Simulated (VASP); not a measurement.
Input of a VASP 6.6.1 run:

Contents of INCAR:

```
SYSTEM = HoO3
  PREC = Accurate
  ENCUT = 600
  EDIFF = 1E-7
  ISMEAR = 0
  SIGMA = 0.1
  LREAL = .False.
  LASPH = .True.
  NELM = 200
  ALGO = Normal
  ISIF = 3
  LWAVE = .False.
  LCHARG = .False.
  GGA = PE
  IBRION = 2
  NSW = 100
  EDIFFG = -0.01
  GGA_COMPAT = .False.
  NELMIN = 4
  LMAXMIX = 6
```

File KPOINTS:

```
regular mesh
0
Gamma
  14 14 14
  0 0 0
```

Contents of POSCAR:

```
HoO3
1.0
    0.0000000000      2.7648435793      2.7648435793
    2.7648435793      0.0000000000      2.7648435793
    2.7648435793      2.7648435793      0.0000000000
Ho O
1 3
Direct
    0.0000000000      0.0000000000      0.0000000000
    0.2500000000      0.2500000000      0.2500000000
    0.7500000000      0.7500000000      0.7500000000
    0.5000000000      0.5000000000      0.5000000000
```

Potentials or basis: VASP PAW PBE potentials, release 64 (Ho_3, O), 4f in core.

The run is started by

```sh
$ cat potpaw_PBE.64/Ho_3/POTCAR potpaw_PBE.64/O/POTCAR > POTCAR
$ mpirun -np 1 vasp_std > vasp.out
```

**Question.** Estimate the band gap on the k mesh.

**Answer.** Zero (an odd number of electrons rules out a gap without spin polarisation).

Final structure:
```
CELL_PARAMETERS angstrom
0.00000 2.76484 2.76484
2.76484 0.00000 2.76484
2.76484 2.76484 0.00000
ATOMIC_POSITIONS crystal
Ho 0.00000 0.00000 0.00000
O 0.25000 0.25000 0.25000
O 0.75000 0.75000 0.75000
O 0.50000 0.50000 0.50000
```

Caveat: the relaxation stopped at its first step, so nothing moved; spin-orbit coupling is left out, which moves the levels of the heavy elements; the 4f electrons are frozen in the core, so they carry no moment and show no levels; an odd number of electrons without spin polarisation forces a metal; a magnetic or distorted state may lie lower; the run has no spin polarisation. With open d or f shells a metallic result of PBE can be an artefact of self-interaction; +U or a hybrid may open a gap.

The PBE cell relaxation behind this (4 atoms in its input) took 98 s of wall time on one MPI rank of Intel Xeon Platinum 8259CL (Skylake/Cascade Lake). The host was shared with other jobs.
